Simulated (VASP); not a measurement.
Runs of VASP 6.6.1 on BSbH2. The structure is that of space group P3m1 (No. 156), or close to it. The cells are those of the table. 

```csv
level,cell,k mesh,cutoff (eV),smearing,gap on the mesh (eV),largest force (eV/Å)
r2SCAN,"a = 3.732, b = 3.732, c = 32.000 Å, angles 90.0, 90.0, 120.0°, 4 atoms",9 × 9 × 1,460,gaussian 0.02 eV,2.94,0.11
PBE+D3(BJ),"a = 3.642, b = 3.642, c = 32.000 Å, angles 90.0, 90.0, 120.0°, 4 atoms",6 × 6 × 1,420,gaussian 0.1 eV,2.60,(b)
PBE+D3(BJ),"a = 3.657, b = 3.657, c = 32.000 Å, angles 90.0, 90.0, 120.0°, 4 atoms",9 × 9 × 1,420,gaussian 0.02 eV,(a),0.11
PBE+D3(BJ),"a = 3.806, b = 3.806, c = 32.000 Å, angles 90.0, 90.0, 120.0°, 4 atoms",9 × 9 × 1,420,gaussian 0.02 eV,2.37,(c)
PBE+D3(BJ),"a = 3.732, b = 3.732, c = 32.000 Å, angles 90.0, 90.0, 120.0°, 4 atoms",6 × 6 × 1,420,gaussian 0.1 eV,2.69,0.13
```

Alike in all rows: task single point; potentials or basis VASP PAW PBE potentials, release 64 (B, Sb, H); no spin polarisation.

Task: Fill in the values left out.

Result: (a) 2.76; (b) 1.96; (c) 0.10.

Caveats: spin-orbit coupling is left out, which moves the levels of the heavy elements; the PAW data sets were made with another functional, which shifts forces and pressure a little (some runs).

A k mesh can miss the band edges, and the runs leave out spin-orbit coupling on Sb.

Wall times with 4 atoms in the input: PBE+D3(BJ) single point (4 runs), 33 to 67 s each; r2SCAN single point, 5 min. They ran on one MPI rank of Intel Xeon 6975P-C (Granite Rapids). Launch command: `mpirun -np 1 vasp_std > vasp.out`. Each time covers all that its run computed. The hosts were shared, so the times are rough.
